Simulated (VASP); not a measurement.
# GeB4P (F-43m) in VASP: a series of runs

The runs below take GeB4P through relaxation of cell and atoms, with PBE.

All numbers are computed with VASP 6.6.1; they aren't measurements. Logs are shortened: lines on timing, memory, paths and dates and some standing lists are left out, and cuts for length are marked.

## 1. The cell of the first run

Symmetry: F-43m, No. 216, cubic system. The conventional cell has a = 6.235 Å, b = 6.235 Å, c = 6.235 Å, α = 90.00°, β = 90.00°, γ = 90.00°. Ge (site symmetry -43m) has 12 B at 2.64 Å and 4 P at 2.70 Å within 3.5 Å. Within 2.4 Å of B (site symmetry 3m) lie 3 B at 1.81 Å. P (site symmetry -43m) has 12 B at 2.55 Å and 4 Ge at 2.70 Å within 3.4 Å.

The cell was generated, and may not be a known phase.

## 2. Relaxation of cell and atoms, PBE

INCAR

```
SYSTEM = GeB4P
  PREC = Accurate
  ENCUT = 500
  EDIFF = 1E-7
  ISMEAR = 0
  SIGMA = 0.1
  LREAL = .False.
  LASPH = .True.
  NELM = 120
  ALGO = Normal
  ISIF = 3
  LWAVE = .False.
  LCHARG = .False.
  GGA = PE
  IBRION = 2
  NSW = 100
  EDIFFG = -0.01
  GGA_COMPAT = .False.
  NELMIN = 4
```

KPOINTS

```
regular mesh
0
Gamma
  10 10 10
  0 0 0
```

POSCAR

```
GeB4P
1.0
    0.0000000000      3.1177051915      3.1177051915
    3.1177051915      0.0000000000      3.1177051915
    3.1177051915      3.1177051915      0.0000000000
Ge B P
1 4 1
Direct
    0.7500000000      0.7500000000      0.7500000000
    0.3527634512      0.3527634512      0.9417096464
    0.9417096464      0.3527634512      0.3527634512
    0.3527634512      0.3527634512      0.3527634512
    0.3527634512      0.9417096464      0.3527634512
    0.0000000000      0.0000000000      0.0000000000
```

Potentials or basis: VASP PAW PBE potentials, release 64 (Ge_d, B, P).

Launch:

```bash
> cat potpaw_PBE.64/Ge_d/POTCAR potpaw_PBE.64/B/POTCAR potpaw_PBE.64/P/POTCAR > POTCAR
> mpirun -np 1 vasp_std > vasp.out
```

OUTCAR:

```text
SYSTEM = GeB4P
   PREC = Accurate
   ENCUT = 500
   EDIFF = 1E-7
   ISMEAR = 0
   LREAL = .False.
   LASPH = .True.
   NELM = 120
   ISIF = 3
   GGA = PE
   IBRION = 2
   NSW = 100
   EDIFFG = -0.01
   NELMIN = 4

 ion  position               nearest neighbor table
   1  0.750  0.750  0.750-   6 2.70   6 2.70   6 2.70   6 2.70
   2  0.353  0.353  0.942-   3 1.81   4 1.81   5 1.81   6 2.55   6 2.55   6 2.55
   3  0.942  0.353  0.353-   2 1.81   4 1.81   5 1.81   6 2.55   6 2.55   6 2.55
   4  0.353  0.353  0.353-   2 1.81   3 1.81   5 1.81   6 2.55   6 2.55   6 2.55
   5  0.353  0.942  0.353-   2 1.81   3 1.81   4 1.81   6 2.55   6 2.55   6 2.55
   6  0.000  0.000  0.000-   2 2.55   3 2.55   5 2.55   4 2.55   4 2.55   4 2.55   2 2.55   3 2.55
                             3 2.55   2 2.55   5 2.55   5 2.55   1 2.70   1 2.70   1 2.70   1 2.70

  LATTYP: Found a face centered cubic cell.
 ALAT       =     6.2354103830

  Lattice vectors:

 A1 = (   0.0000000000,   3.1177051915,   3.1177051915)
 A2 = (   3.1177051915,   0.0000000000,   3.1177051915)
 A3 = (   3.1177051915,   3.1177051915,   0.0000000000)

Analysis of symmetry for initial positions (statically):
=====================================================================
 Subroutine PRICEL returns:
 Original cell was already a primitive cell.

 Routine SETGRP: Setting up the symmetry group for a
 face centered cubic supercell.

 Subroutine GETGRP returns: Found 24 space group operations
 (whereof 24 operations were pure point group operations)
 out of a pool of 48 trial point group operations.

The static configuration has the point symmetry T_d .

Analysis of symmetry for dynamics (positions and initial velocities):
=====================================================================
 Subroutine PRICEL returns:
 Original cell was already a primitive cell.

 Routine SETGRP: Setting up the symmetry group for a
 face centered cubic supercell.

 Subroutine GETGRP returns: Found 24 space group operations
 (whereof 24 operations were pure point group operations)
 out of a pool of 48 trial point group operations.

The dynamic configuration has the point symmetry T_d .

 Subroutine INISYM returns: Found 24 space group operations
 (whereof 24 operations are pure point group operations),
 and found     1 'primitive' translations

----------------------------------------------------------------------------------------

                                     Primitive cell

  volume of cell :      60.6087
[... 107 lines left out ...]
   PSTRESS=    0.0 pullay stress
   NELECT =      31.0000    total number of electrons
   NUPDOWN=      -1.0000    fix difference up-down
   EMIN   =  10.00;   EMAX   =-10.00  energy-range for DOS
   EFERMI =   0.00;   METHOD = LEGACY
   ISMEAR =     0;   SIGMA  =   0.10  broadening in eV -4-tet -1-fermi 0-gaus
   EFERMI_NEDOS =   21; number of points for ismear=-14 and -15
   IALGO  =     38    algorithm
   IMIX   =      4    mixing-type and parameters
     AMIX     =   0.40;   BMIX     =  1.00
     AMIX_MAG =   1.60;   BMIX_MAG =  1.00
  volume/ion in A,a.u.               =      10.10        68.17
  Fermi-wavevector in a.u.,A,eV,Ry     =   1.309233  2.474092 23.321633  1.714092
  Thomas-Fermi vector in A             =   2.439846
   LORBIT       =      0    0 simple, 1 ext, 2 COOP (PROOUT), +10 PAW based schemes
   GGA     = PE    functional components
   LHFCALC =     F    Hartree Fock is set to
   AEXX    =    0.0000 exact exchange contribution
   IVDW    =     0    specifies the selected vdW correction
   LEPSILON=     F    determine dielectric tensor
   LRPA    =     F    only Hartree local field effects (RPA)
 conjugate gradient relaxation of ions
 non-spin polarized calculation
 Gauss-broadening in eV      SIGMA  =   0.10
  energy-cutoff  :      500.00
  volume of cell :       60.61
 maximum number of plane-waves:      1572
   NGX = 17   NGY = 17   NGZ = 17

--------------------------------------- Ionic step        1  -------------------------------------------

 number of electron      30.9999991 magnetization

 Free energy of the ion-electron system (eV)
  ---------------------------------------------------
  ext. energy  EPLUGINS =         0.00000000
  ---------------------------------------------------
  free energy    TOTEN  =       -27.51797418 eV

  energy without entropy =      -27.50744295  energy(sigma->0) =      -27.51270856

------------------------ aborting loop because EDIFF is reached ----------------------------------------

  FORCE on cell =-STRESS in cart. coord.  units (eV):
  Direction    XX          YY          ZZ          XY          YZ          ZX
  --------------------------------------------------------------------------------------
  -------------------------------------------------------------------------------------
  Total       -0.0923068     -0.0923068     -0.0923068      0.0000000     -0.0000000      0.0000000
  in kB       -2.4401093     -2.4401093     -2.4401093      0.0000000     -0.0000000      0.0000000
  external PRESSURE =      -2.4401093 kB  Pullay stress =       0.0000000 kB
[... 147 lines left out ...]
--------------------------------------- Ionic step        5  -------------------------------------------

 number of electron      30.9999986 magnetization

 Free energy of the ion-electron system (eV)
  ---------------------------------------------------
  ext. energy  EPLUGINS =         0.00000000
  ---------------------------------------------------
  free energy    TOTEN  =       -27.52083680 eV

  energy without entropy =      -27.51033649  energy(sigma->0) =      -27.51558665

 E-fermi :   8.2629     XC(G=0): -11.9344

 val. band max:        8.2623703943   @ k =  -0.1000   0.1000   0.0000
 cond. band min:       8.2697542492   @ k =   0.5000   0.3000   0.0000
 fundamental gap:      0.0073838549
 Fermi energy:         8.2629478526

 k-point     1 :       0.0000    0.0000    0.0000
  band No.  band energies     occupation
      1     -16.5814      2.00000
      2     -16.5814      2.00000
      3     -16.5814      2.00000
      4     -16.5765      2.00000
      5     -16.5765      2.00000
      6      -7.9636      2.00000
[... 505 lines left out ...]
      6      -6.3829      2.00000
[... 11 lines left out ...]
     18       9.8077      0.00000
     19      10.1170      0.00000

 [... further k-points ...]

------------------------ aborting loop because EDIFF is reached ----------------------------------------

  FORCE on cell =-STRESS in cart. coord.  units (eV):
  Direction    XX          YY          ZZ          XY          YZ          ZX
  --------------------------------------------------------------------------------------
  -------------------------------------------------------------------------------------
  Total        0.0036905      0.0036905      0.0036905     -0.0000000      0.0000000      0.0000000
  in kB        0.0984590      0.0984590      0.0984590     -0.0000000      0.0000000      0.0000000
  external PRESSURE =       0.0984590 kB  Pullay stress =       0.0000000 kB
[... 21 lines left out ...]
  FREE ENERGIE OF THE ION-ELECTRON SYSTEM (eV)
  ---------------------------------------------------
  free  energy   TOTEN  =       -27.5208367996 eV

  energy  without entropy=      -27.5103364905  energy(sigma->0) =      -27.51558665

 reached required accuracy - stopping structural energy minimisation
```

OSZICAR:

```text
N       E                     dE             d eps       ncg     rms          rms(c)
DAV:   1     0.196956699492E+03    0.19696E+03   -0.14343E+04  2060   0.294E+03
DAV:   2    -0.311411751724E+01   -0.20007E+03   -0.19327E+03  1902   0.628E+02
DAV:   3    -0.280193672029E+02   -0.24905E+02   -0.23579E+02  2247   0.128E+02
[... 45 lines left out ...]
DAV:   4    -0.275208391168E+02    0.11558E-04   -0.17586E-05  2351   0.628E-02    0.855E-03
DAV:   5    -0.275208371457E+02    0.19710E-05   -0.14055E-06  2242   0.155E-02    0.303E-03
DAV:   6    -0.275208369123E+02    0.23343E-06   -0.14111E-07  1073   0.610E-03    0.134E-03
DAV:   7    -0.275208367712E+02    0.14111E-06   -0.54988E-08   980   0.326E-03    0.276E-04
DAV:   8    -0.275208367996E+02   -0.28381E-07   -0.13228E-08   941   0.204E-03
   5 F= -.27520837E+02 E0= -.27515587E+02  d E =-.380344E-03
```

CONTCAR:

```text
GeB4P
   1.00000000000000
     0.0000000000000000    3.1081592378981973    3.1081592378981973
     3.1081592378981973   -0.0000000000000000    3.1081592378981973
     3.1081592378981973    3.1081592378981973    0.0000000000000000
  Ge              B               P
     1     4     1
Direct
     0.7500000000000000    0.7500000000000000    0.7500000000000000
     0.3538546728142004    0.3538546728142004    0.9384359815573915
     0.9384359815573915    0.3538546728142004    0.3538546728142004
     0.3538546728142004    0.3538546728142004    0.3538546728142004
     0.3538546728142004    0.9384359815573915    0.3538546728142004
     0.0000000000000000    0.0000000000000000    0.0000000000000000

  0.00000000E+00  0.00000000E+00  0.00000000E+00
  0.00000000E+00  0.00000000E+00  0.00000000E+00
  0.00000000E+00  0.00000000E+00  0.00000000E+00
  0.00000000E+00  0.00000000E+00  0.00000000E+00
  0.00000000E+00  0.00000000E+00  0.00000000E+00
  0.00000000E+00  0.00000000E+00  0.00000000E+00
```

It took 2.1 min on 1 thread of Intel Xeon 8481C, shared host; peak memory 0.22 GiB.

What came out:

```yaml
Free_energy: -27.5208 eV
Relaxed_volume: 10.01 Å³/atom
Relaxed_cell: a = 4.396 Å, b = 4.396 Å, c = 4.396 Å, α = 60.00°, β = 60.00°, γ = 60.00°
Space_group_after_relaxing_to_0.1_Å: F-43m (No. 216)
Energy_gained_by_relaxing: 0.5 meV/atom
Ionic_steps: 5
Pressure_after_relaxing: 0.0 GPa
```

Forces in eV/Å, atoms in the order of the input:
```
Ge   0.000  0.000  0.000
B   -0.001 -0.001  0.001
B    0.001 -0.001 -0.001
B    0.001  0.001  0.001
B   -0.001  0.001 -0.001
P    0.000  0.000  0.000
```

The path:
```tsv
step	energy change (eV)	largest force (eV/Å)	pressure (GPa)	volume (Å³)
1	0.0000	0.1054	-0.24	60.61
2	-0.0018	0.0447	-0.36	60.47
3	-0.0025	0.0192	-0.49	60.32
4	-0.0028	0.0127	0.26	59.93
5	-0.0029	0.0023	0.01	60.05
```

Final structure:
```
CELL_PARAMETERS angstrom
0.00000 3.10816 3.10816
3.10816 0.00000 3.10816
3.10816 3.10816 0.00000
ATOMIC_POSITIONS crystal
Ge 0.75000 0.75000 0.75000
B 0.35385 0.35385 0.93844
B 0.93844 0.35385 0.35385
B 0.35385 0.35385 0.35385
B 0.35385 0.93844 0.35385
P 0.00000 0.00000 0.00000
```

Levels at points of the mesh, in eV from the Fermi level:
| k point | band 13 | band 14 | band 15 | band 16 | band 17 | band 18 | band 19 |
| --- | --- | --- | --- | --- | --- | --- | --- |
| (0.00, 0.00, 0.00) | -4.17 | -4.17 | -2.10 | -1.97 | -1.97 | -0.39 | -0.39 |
| (0.50, 0.00, 0.00) | -4.98 | -1.09 | -0.49 | 0.41 | 0.41 | 1.17 | 1.17 |
| (0.50, 0.50, 0.00) | -1.00 | 0.40 | 0.73 | 0.73 | 1.71 | 1.71 | 2.49 |

Caveat: the highest band is partly filled, so the run has too few bands.

## 3. Relaxation of cell and atoms, PBE

This run uses another cell than the first one, of 11.04 Å³/atom.

INCAR

```
  ALGO = Normal
  EDIFF = 1E-7
  EDIFFG = -0.04
  ENCUT = 500
  GGA = PE
  GGA_COMPAT = F
  IBRION = 2
  ISIF = 3
  ISMEAR = 0
  LASPH = T
  LCHARG = F
  LREAL = F
  LWAVE = F
  NELM = 120
  NELMIN = 4
  NSW = 90
  PREC = Accurate
  SIGMA = 0.1
```

KPOINTS

```
k-points
0
Gamma
  6 6 6
```

POSCAR

```
GeB4P
1.0
    0.0000000000      3.2113208600      3.2113208600
    3.2113208600      0.0000000000      3.2113208600
    3.2113208600      3.2113208600      0.0000000000
Ge B P
1 4 1
Direct
    0.2500000000      0.2500000000      0.2500000000
    0.1239199600      0.6253600100      0.6253600100
    0.6253600100      0.1239199600      0.6253600100
    0.6253600100      0.6253600100      0.1239199600
    0.6253600100      0.6253600100      0.6253600100
    0.0000000000      0.0000000000      0.0000000000
```

Potentials or basis: VASP PAW PBE potentials, release 64 (Ge_d, B, P).

Launch:

```bash
> cat potpaw_PBE.64/Ge_d/POTCAR potpaw_PBE.64/B/POTCAR potpaw_PBE.64/P/POTCAR > POTCAR
> mpirun -np 1 vasp_std > vasp.out
```

Run time: 5.9 min. Hardware: 1 thread of Intel Xeon (Emerald Rapids), shared host; peak memory 0.22 GiB.

It converged, with:

```yaml
Free_energy: -27.5409 eV
Relaxed_volume: 10.10 Å³/atom
Relaxed_cell: a = 4.410 Å, b = 4.410 Å, c = 4.410 Å, α = 60.00°, β = 60.00°, γ = 60.00°
Space_group_after_relaxing_to_0.1_Å: F-43m (No. 216)
Energy_gained_by_relaxing: 149.0 meV/atom
Ionic_steps: 19
Pressure_after_relaxing: 0.2 GPa
Largest_force_after_relaxing: 0.027 eV/Å
```

Forces in eV/Å, atoms in the order of the input:
```
Ge   0.000  0.000  0.000
B   -0.016  0.016  0.016
B    0.016 -0.016  0.016
B    0.016  0.016 -0.016
B   -0.016 -0.016 -0.016
P    0.000  0.000  0.000
```

Step by step:
```
step  energy change (eV)  largest force (eV/Å)  pressure (GPa)  volume (Å³)
   1              0.0000                0.1421          -15.82        66.23
   2             -0.5621                0.2007           -0.03        56.33
   3             -0.5621                0.2006            0.16        56.27
   4             -0.5708                0.2445            0.23        56.25
   5             -0.6062                0.3600            0.73        56.19
   6             -0.7109                0.4622            2.48        56.07
   7             -0.7386                0.5850           11.87        55.84
   8             -0.7760                0.1874            5.53        55.97
   9             -0.7848                0.0388            7.50        55.93
  10             -0.7865                0.0270            7.57        55.96
  11             -0.7910                0.0148            7.79        56.05
  12             -0.7970                0.1234            8.22        56.23
  13             -0.7922                0.4254            9.35        56.60
  14             -0.7981                0.1964            8.49        56.33
  15             -0.8055                0.1897            8.13        56.49
  16             -0.8258                0.1696            7.06        56.97
  17             -0.8580                0.1293            5.02        57.94
  18             -0.8915                0.0519            1.37        59.90
  19             -0.8942                0.0272            0.20        60.63
```

Final structure:
```yaml
crystal:
  lattice:
    - [0.00000, 3.11803, 3.11803]
    - [3.11803, 0.00000, 3.11803]
    - [3.11803, 3.11803, 0.00000]
  atoms:
    - { symbol: Ge, position: [0.25000, 0.25000, 0.25000] }
    - { symbol: B, position: [0.05775, 0.64742, 0.64742] }
    - { symbol: B, position: [0.64742, 0.05775, 0.64742] }
    - { symbol: B, position: [0.64742, 0.64742, 0.05775] }
    - { symbol: B, position: [0.64742, 0.64742, 0.64742] }
    - { symbol: P, position: [0.00000, 0.00000, 0.00000] }
```

Levels at points of the mesh, in eV from the Fermi level:
```
           k point  band 12  band 13  band 14  band 15  band 16  band 17  band 18  band 19
(0.00, 0.00, 0.00)    -4.26    -4.26    -4.26    -2.16    -2.04    -2.04    -0.46    -0.46
(0.50, 0.00, 0.00)    -5.03    -5.03    -1.30    -0.64     0.32     0.32     1.02     1.02
(0.50, 0.50, 0.00)    -1.26    -1.18     0.27     0.55     0.55     1.55     1.55     2.76
```

Caveat: the highest band is partly filled, so the run has too few bands.
